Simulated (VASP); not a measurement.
Crystal: HCl4.

```
CELL_PARAMETERS angstrom
5.03257 0.00000 0.00000
0.00000 5.03257 0.00000
0.00000 0.00000 5.03257
ATOMIC_POSITIONS crystal
H 0.50000 0.50000 0.50000
Cl 0.00000 0.50000 0.50000
Cl 0.50000 0.00000 0.50000
Cl 0.50000 0.50000 0.00000
Cl 0.00000 0.00000 0.00000
```

The cell was generated, and may not be a known phase.

```yaml
Program: VASP 6.6.1
Task: relaxation of cell and atoms
Functional: PBE
Dispersion: D3(BJ)
Potentials_or_basis: VASP PAW PBE potentials, release 64 (H, Cl)
Cutoff: 500 eV
k_mesh: 4 × 4 × 4
Occupations: gaussian, width 0.1 eV
Spin: no spin polarisation
```

At the start: pressure -6.3 GPa; volume 25.49 Å³/atom.

Problem. Where does the relaxation end?

Solution. Over 6 steps the energy falls by 259.2 meV/atom and the volume is 16.88 Å³/atom (-33.8 %); space group Pm-3m (No. 221, to 0.1 Å) before and after.

The path:
```
step  energy change (eV)  largest force (eV/Å)  pressure (GPa)  volume (Å³)
   1              0.0000                0.0000           -6.29       127.46
   2             -0.6804                0.0000           -5.88       109.88
   3             -0.5678                0.0000           16.86        66.96
   4             -1.2009                0.0000           -3.22        92.60
   5             -1.2894                0.0000            1.13        81.98
   6             -1.2961                0.0000           -0.19        84.41
```

Final structure:
```
H Cl
1.0
     4.38669    0.00000    0.00000
     0.00000    4.38669    0.00000
     0.00000    0.00000    4.38669
H Cl
1 4
Direct
  0.50000 0.50000 0.50000
  0.00000 0.50000 0.50000
  0.50000 0.00000 0.50000
  0.50000 0.50000 0.00000
  0.00000 0.00000 0.00000
```

Caveat: the volume moved by over 15 % at a fixed basis, so the end points are rough; an odd number of electrons without spin polarisation forces a metal; a magnetic or distorted state may lie lower.

Time and hardware: the PBE+D3(BJ) cell relaxation behind this (5 atoms in its input) took 2.7 min of wall time on one MPI rank of Intel Xeon 8481C. Command: `mpirun -np 1 vasp_std > vasp.out`. The host was shared with other jobs, which can slow a run.
